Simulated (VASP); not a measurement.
Here is a VASP 6.6.1 calculation.

File INCAR:

```
PREC = Accurate
ENCUT = 600
EDIFF = 1E-6
ISMEAR = 0
SIGMA = 0.2
LREAL = F
LASPH = T
NELM = 120
ALGO = Normal
ISIF = 2
LWAVE = F
LCHARG = F
GGA = PE
NBANDS = 19
GGA_COMPAT = F
```

The input KPOINTS:

```
Automatic mesh
0
Gamma
  7 7 2
```

The input POSCAR:

```
B2C
1.0
    2.5782906062      0.0000000000      0.0000000000
   -1.2891453031      2.2328651633      0.0000000000
    0.0000000000      0.0000000000      7.3542872985
B C
4 2
Direct
    0.3333333333      0.6666666667      0.3627861802
    0.6666666667      0.3333333333      0.6372138198
    0.6666666667      0.3333333333      0.8627861802
    0.3333333333      0.6666666667      0.1372138198
    0.3333333333      0.6666666667      0.7500000000
    0.6666666667      0.3333333333      0.2500000000
```

Potentials or basis: VASP PAW PBE potentials, release 64 (B, C).

The run is started by

```sh
$ cat potpaw_PBE.64/B/POTCAR potpaw_PBE.64/C/POTCAR > POTCAR
$ mpirun -np 1 vasp_std > vasp.out
```

(1) Estimate the band gap on the k mesh.

(2) Predict the largest force.

(3) Predict the pressure.

## Answers

(1) zero (bands 10 and 11 overlap by 2.29 eV).

(2) 0.047 eV/Å.

(3) 0.6 GPa.

Caveat: the k points lie up to 0.43 Å⁻¹ apart, too coarse for converged energies and pressures of a metal.

Run time: the PBE single point behind this (6 atoms in its input) took 22 s of wall time on one MPI rank of Intel Xeon 8481C. The host was shared with other jobs, which can slow a run.
